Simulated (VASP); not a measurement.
# Lu (Im-3m) in VASP: a series of runs, part 2 of 2

VASP 6.6.1. The steps go on from the part before.

### Step 3. Relaxation of cell and atoms, PBEsol, target pressure 15 GPa, at which the enthalpy is minimised

The input, INCAR:

```
PREC = Accurate ; ENCUT = 600
EDIFF = 1E-6 ; ISMEAR = -1
SIGMA = 0.1 ; LREAL = F
LASPH = T ; NELM = 60
ALGO = Normal ; ISIF = 3
LWAVE = F ; LCHARG = F
GGA = PS ; IBRION = 2
NSW = 80 ; EDIFFG = -0.03
PSTRESS = 150.0
```

The input, KPOINTS:

```
Automatic mesh
0
Gamma
  9 9 9
```

The input, POSCAR:

```
Lu
1.0
    3.3846130000      0.0000000000      0.0000000000
   -1.1282042980      3.1910437511      0.0000000000
   -1.1282042980     -1.5955218006      2.7635249964
Lu
1
Direct
    0.0000000000      0.0000000000      0.0000000000
```

Potentials or basis: VASP PAW PBE potentials, release 64 (Lu).

The run is started by

```console
> cat potpaw_PBE.64/Lu/POTCAR > POTCAR
> mpirun -np 1 vasp_std > vasp.out
```

OUTCAR:

```text
PREC = Accurate
   ENCUT = 600
   EDIFF = 1E-6
   ISMEAR = -1
   LREAL = F
   LASPH = T
   NELM = 60
   ISIF = 3
   GGA = PS
   IBRION = 2
   NSW = 80
   EDIFFG = -0.03
   PSTRESS = 150.0

 ion  position               nearest neighbor table
   1  0.000  0.000  0.000-

  LATTYP: Found a body centered cubic cell.
 ALAT       =     3.9082144533

  Lattice vectors:

 A1 = (   3.3846130000,   0.0000000000,   0.0000000000)
 A2 = (  -1.1282042980,   3.1910437511,   0.0000000000)
 A3 = (  -1.1282042980,  -1.5955218006,   2.7635249964)

Analysis of symmetry for initial positions (statically):
=====================================================================
 Subroutine PRICEL returns:
 Original cell was already a primitive cell.

 Routine SETGRP: Setting up the symmetry group for a
 body centered cubic supercell.

[... 165 lines left out ...]

 E-fermi :   2.1321     XC(G=0): -10.6622

 val. band max:        2.0826826515   @ k =  -0.3333   0.4444   0.1111
 cond. band min:       2.1775680636   @ k =   0.2222   0.2222   0.1111
 fundamental gap:      0.0948854122
 Fermi energy:         2.1320799299

 k-point     1 :       0.0000    0.0000    0.0000
  band No.  band energies     occupation
      1     -54.3054      2.00000
      2     -24.7302      2.00000
      3     -24.7302      2.00000
      4     -24.7302      2.00000
      5      -3.9652      2.00000
      6      -3.0411      2.00000
[... 594 lines left out ...]
--------------------------------------- Ionic step        5  -------------------------------------------

 number of electron      24.9999999 magnetization

 Free energy of the ion-electron system (eV)
  ---------------------------------------------------
  ext. energy  EPLUGINS =         0.00000000
  ---------------------------------------------------
  free energy    TOTEN  =        -4.60497774 eV

  energy without entropy =       -4.54518017  energy(sigma->0) =       -4.57507896

 E-fermi :   3.3222     XC(G=0): -12.1596

 val. band max:        3.2960079546   @ k =   0.2222   0.2222   0.0000
 cond. band min:       3.3966009162   @ k =   0.2222   0.2222   0.1111
 fundamental gap:      0.1005929616
 Fermi energy:         3.3221553008

 k-point     1 :       0.0000    0.0000    0.0000
  band No.  band energies     occupation
      1     -52.5414      2.00000
      2     -22.6842      2.00000
      3     -22.6842      2.00000
      4     -22.6842      2.00000
      5      -3.4741      2.00000
      6      -1.4705      2.00000
[... 479 lines left out ...]
  energy  without entropy=       -4.5451801714  energy(sigma->0) =       -4.57507896

  enthalpy is  TOTEN    =        -2.5157397563 eV   P V=        2.0892379852

 reached required accuracy - stopping structural energy minimisation
```

CONTCAR:

```text
Lu
   1.00000000000000
     3.0719186162016578   -0.0000000004619951   -0.0000000008001990
    -1.0239728404338013    2.8962326575005402   -0.0000000008001518
    -1.0239728404338013   -1.4481162614176306    2.5082110956172796
  Lu
     1
Direct
     0.0000000000000000    0.0000000000000000    0.0000000000000000

  0.00000000E+00  0.00000000E+00  0.00000000E+00
```

It took 3.4 min on 1 thread of AMD EPYC 7R13, shared host; peak memory 0.16 GiB.

Results:

| Item | Value |
| --- | --- |
| Free energy | -4.6050 eV |
| Relaxed volume | 22.32 Å³/atom |
| Relaxed cell | a = 3.072 Å, b = 3.072 Å, c = 3.072 Å, α = 109.47°, β = 109.47°, γ = 109.47° |
| Space group after relaxing (to 0.1 Å) | Im-3m (No. 229) |
| Energy change on relaxing (the run minimises the enthalpy) | +215.9 meV/atom |
| Ionic steps | 5 |
| Pressure after relaxing | 15.0 GPa |
| Band gap on the k mesh | zero (an odd number of electrons rules out a gap without spin polarisation) |

The path:
| step | energy change (eV) | largest force (eV/Å) | pressure (GPa) | volume (Å³) |
| --- | --- | --- | --- | --- |
| 1 | 0.0000 | 0.0000 | -2.31 | 29.85 |
| 2 | 0.9356 | 0.0000 | 41.15 | 17.97 |
| 3 | 0.1999 | 0.0000 | 13.55 | 22.49 |
| 4 | 0.2291 | 0.0000 | 15.48 | 22.18 |
| 5 | 0.2159 | 0.0000 | 15.05 | 22.32 |

Final structure:
```cif
data_structure
_symmetry_space_group_name_H-M 'P 1'
_symmetry_Int_Tables_number 1
_cell_length_a 3.0719
_cell_length_b 3.0719
_cell_length_c 3.0719
_cell_angle_alpha 109.471
_cell_angle_beta 109.471
_cell_angle_gamma 109.471
_cell_volume 22.32
loop_
_atom_site_label
_atom_site_type_symbol
_atom_site_fract_x
_atom_site_fract_y
_atom_site_fract_z
_atom_site_occupancy
Lu1 Lu 0.00000 0.00000 0.00000 1
```

Caveat: the cell is relaxed towards a set pressure, so the run minimises the enthalpy, not the energy; the volume moved by over 15 % at a fixed basis, so the end points are rough; the PAW data sets were made with another functional, which shifts forces and pressure a little; spin-orbit coupling is left out, which moves the levels of the heavy elements.

### Step 4. Relaxation of cell and atoms, PBEsol, target pressure 30 GPa, at which the enthalpy is minimised

The input, INCAR:

```
  ALGO = Normal
  EDIFF = 1E-6
  EDIFFG = -0.03
  ENCUT = 600
  GGA = PS
  IBRION = 2
  ISIF = 3
  ISMEAR = -1
  LASPH = True
  LCHARG = False
  LREAL = False
  LWAVE = False
  NELM = 100
  NSW = 80
  PREC = Accurate
  PSTRESS = 300.0
  SIGMA = 0.1
```

The input, KPOINTS:

```
k-points
0
Gamma
  9 9 9
```

POSCAR is that of step 3.

Potentials or basis: VASP PAW PBE potentials, release 64 (Lu).

The run is started by

```console
> cat potpaw_PBE.64/Lu/POTCAR > POTCAR
> mpirun -np 1 vasp_std > vasp.out
```

OUTCAR:

```text
EDIFF = 1E-6
   EDIFFG = -0.03
   ENCUT = 600
   GGA = PS
   IBRION = 2
   ISIF = 3
   ISMEAR = -1
   LASPH = True
   LREAL = False
   NELM = 100
   NSW = 80
   PREC = Accurate
   PSTRESS = 300.0

 ion  position               nearest neighbor table
   1  0.000  0.000  0.000-

  LATTYP: Found a body centered cubic cell.
 ALAT       =     3.9082144533

  Lattice vectors:

 A1 = (   3.3846130000,   0.0000000000,   0.0000000000)
 A2 = (  -1.1282042980,   3.1910437511,   0.0000000000)
 A3 = (  -1.1282042980,  -1.5955218006,   2.7635249964)

Analysis of symmetry for initial positions (statically):
=====================================================================
 Subroutine PRICEL returns:
 Original cell was already a primitive cell.

 Routine SETGRP: Setting up the symmetry group for a
 body centered cubic supercell.

 Subroutine GETGRP returns: Found 48 space group operations
 (whereof 48 operations were pure point group operations)
 out of a pool of 48 trial point group operations.

The static configuration has the point symmetry O_h .

Analysis of symmetry for dynamics (positions and initial velocities):
=====================================================================
 Subroutine PRICEL returns:
 Original cell was already a primitive cell.
[... 133 lines left out ...]
   AEXX    =    0.0000 exact exchange contribution
   IVDW    =     0    specifies the selected vdW correction
   LEPSILON=     F    determine dielectric tensor
   LRPA    =     F    only Hartree local field effects (RPA)
 conjugate gradient relaxation of ions
 non-spin polarized calculation
  energy-cutoff  :      600.00
  volume of cell :       29.85
 maximum number of plane-waves:      1009
   NGX = 13   NGY = 13   NGZ = 13

--------------------------------------- Ionic step        1  -------------------------------------------

 number of electron      24.9999996 magnetization

 Free energy of the ion-electron system (eV)
  ---------------------------------------------------
  ext. energy  EPLUGINS =         0.00000000
  ---------------------------------------------------
  free energy    TOTEN  =        -4.82083558 eV

  energy without entropy =       -4.74932652  energy(sigma->0) =       -4.78508105

 E-fermi :   2.1321     XC(G=0): -10.6622

 val. band max:        2.0826826515   @ k =  -0.3333   0.4444   0.1111
 cond. band min:       2.1775680636   @ k =   0.2222   0.2222   0.1111
 fundamental gap:      0.0948854122
 Fermi energy:         2.1320799299

 k-point     1 :       0.0000    0.0000    0.0000
  band No.  band energies     occupation
      1     -54.3054      2.00000
      2     -24.7302      2.00000
      3     -24.7302      2.00000
      4     -24.7302      2.00000
      5      -3.9652      2.00000
      6      -3.0411      2.00000
[... 594 lines left out ...]
--------------------------------------- Ionic step        5  -------------------------------------------

 number of electron      25.0000006 magnetization

 Free energy of the ion-electron system (eV)
  ---------------------------------------------------
  ext. energy  EPLUGINS =         0.00000000
  ---------------------------------------------------
  free energy    TOTEN  =        -4.20456348 eV

  energy without entropy =       -4.14818801  energy(sigma->0) =       -4.17637574

 E-fermi :   3.9132     XC(G=0): -12.9638

 val. band max:        3.8611742974   @ k =   0.2222   0.2222   0.0000
 cond. band min:       3.9661123780   @ k =   0.2222   0.1111   0.1111
 fundamental gap:      0.1049380806
 Fermi energy:         3.9132063954

 k-point     1 :       0.0000    0.0000    0.0000
  band No.  band energies     occupation
      1     -51.7860      2.00000
      2     -21.6574      2.00000
      3     -21.6574      2.00000
      4     -21.6574      2.00000
      5      -3.0836      2.00000
      6      -0.8038      2.00000
[... 479 lines left out ...]
  energy  without entropy=       -4.1481880110  energy(sigma->0) =       -4.17637574

  enthalpy is  TOTEN    =        -0.5709250647 eV   P V=        3.6336384141

 reached required accuracy - stopping structural energy minimisation
```

CONTCAR:

```text
Lu
   1.00000000000000
     2.9321373193357188   -0.0000000003581534   -0.0000000006203399
    -0.9773790761731519    2.7644455864916946   -0.0000000006203033
    -0.9773790761731519   -1.3822227288528182    2.3940801425329656
  Lu
     1
Direct
     0.0000000000000000    0.0000000000000000    0.0000000000000000

  0.00000000E+00  0.00000000E+00  0.00000000E+00
```

Wall time 3.7 min (1 thread of AMD EPYC 7R13, shared host); peak memory 0.18 GiB.

What came out:

```yaml
Free_energy: -4.2046 eV
Relaxed_volume: 19.41 Å³/atom
Relaxed_cell: a = 2.932 Å, b = 2.932 Å, c = 2.932 Å, α = 109.47°, β = 109.47°, γ = 109.47°
Space_group_after_relaxing_to_0.1_Å: Im-3m (No. 229)
Energy_change_on_relaxing_the_run_minimises_the_enthalpy: +616.3 meV/atom
Ionic_steps: 5
Pressure_after_relaxing: 29.8 GPa
Band_gap_on_the_k_mesh: zero (an odd number of electrons rules out a gap without spin polarisation)
```

The path:
| step | energy change (eV) | largest force (eV/Å) | pressure (GPa) | volume (Å³) |
| --- | --- | --- | --- | --- |
| 1 | 0.0000 | 0.0000 | -2.31 | 29.85 |
| 2 | 5.9436 | 0.0000 | 244.29 | 10.67 |
| 3 | 0.4098 | 0.0000 | 21.89 | 20.66 |
| 4 | 0.5393 | 0.0000 | 27.04 | 19.83 |
| 5 | 0.6163 | 0.0000 | 29.78 | 19.41 |

Final structure:
```yaml
crystal:
  lattice:
    - [2.93214, 0.00000, 0.00000]
    - [-0.97738, 2.76445, 0.00000]
    - [-0.97738, -1.38222, 2.39408]
  atoms:
    - { symbol: Lu, position: [0.00000, 0.00000, 0.00000] }
```

Levels at points of the mesh, in eV from the Fermi level:
```
           k point  band 10  band 11  band 12  band 13  band 14  band 15  band 16
(0.00, 0.00, 0.00)    -4.46    -4.46    -4.40     2.54     2.54     2.54     5.86
```

Caveat: the cell is relaxed towards a set pressure, so the run minimises the enthalpy, not the energy; the volume moved by over 15 % at a fixed basis, so the end points are rough; the PAW data sets were made with another functional, which shifts forces and pressure a little; spin-orbit coupling is left out, which moves the levels of the heavy elements.

### Step 5. The runs side by side

| cell | gap on the mesh (eV) | pressure (GPa) |
| --- | --- | --- |
| relaxed | none | -0.1 |
| relaxed to 15 GPa | none | 15.0 |
| relaxed to 30 GPa | none | 29.8 |

Alike in all rows: task relaxation of cell and atoms; level PBEsol; potentials or basis VASP PAW PBE potentials, release 64 (Lu); no spin polarisation; k mesh 9 × 9 × 9; cutoff (eV) 600; smearing fermi-dirac 0.1 eV.

Caveats: the PAW data sets were made with another functional, which shifts forces and pressure a little; spin-orbit coupling is left out, which moves the levels of the heavy elements; the cell is relaxed towards a set pressure, so the run minimises the enthalpy, not the energy (at least some runs); the volume moved by over 15 % at a fixed basis, so the end points are rough (at least some runs).

Absolute energies hang on the potentials; compare differences alone.

The gap in the log of VASP goes by the Fermi energy; the results here count the filled bands.